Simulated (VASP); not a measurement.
Set up this calculation in VASP 6.6.1, as the native input.

- Task: single point
- Functional: revPBE
- Potentials or basis: VASP PAW PBE potentials, release 64 (Te)
- Cutoff: 500 eV
- k mesh: 8 × 8 × 11
- Occupations: fermi-dirac, width 0.1 eV
- Spin: no spin polarisation
- Dipole correction: no
- Further INCAR settings: ALGO = Normal; EDIFF = 1e-06; NBANDS = 16

The structure of Te lies in POSCAR:

```
Te
1.0
    5.7318121856      0.0000000000      0.0000000000
   -2.8659060928      4.9638949625      0.0000000000
    0.0000000000      0.0000000000      3.3702113438
Te
3
Direct
    0.0000000000      0.0000000000      0.0000000000
    0.3333333333      0.6666666667      0.5000000000
    0.6666666667      0.3333333333      0.5000000000
```

This isn't the form of Te at room conditions, which is trigonal, of chains.

These files were run (other wordings do the same):

INCAR

```
PREC     = Accurate       # precision mode
ENCUT    = 500            # plane-wave cutoff, eV
EDIFF    = 1E-6           # SCF threshold, eV
ISMEAR   = -1             # smearing method
SIGMA    = 0.1            # smearing width, eV
LREAL    = False          # projectors in reciprocal space
LASPH    = True           # aspherical terms in the spheres
NELM     = 120            # most SCF steps
ALGO     = Normal         # electronic algorithm
ISIF     = 2              # what is computed and relaxed
LWAVE    = False          # write WAVECAR
LCHARG   = False          # write CHGCAR
GGA      = RE             # functional
NBANDS   = 16             # bands
GGA_COMPAT= False
```

KPOINTS

```
Automatic mesh
0
Gamma
  8 8 11
```

Potentials or basis: VASP PAW PBE potentials, release 64 (Te).

Run with:

```bash
$ cat potpaw_PBE.64/Te/POTCAR > POTCAR
$ mpirun -np 1 vasp_std > vasp.out
```

Results of the run:

```
Pressure               : -3.3 GPa
Band gap on the k mesh : zero (bands 9 and 10 overlap by 4.28 eV)
```

Caveat: the cell stands under tension; the PAW data sets were made with another functional, which shifts forces and pressure a little; spin-orbit coupling is left out, which moves the levels of the heavy elements.

It took 38 s on 1 thread of Intel Xeon 8481C, with other jobs on the host, peak memory 0.25 GiB.
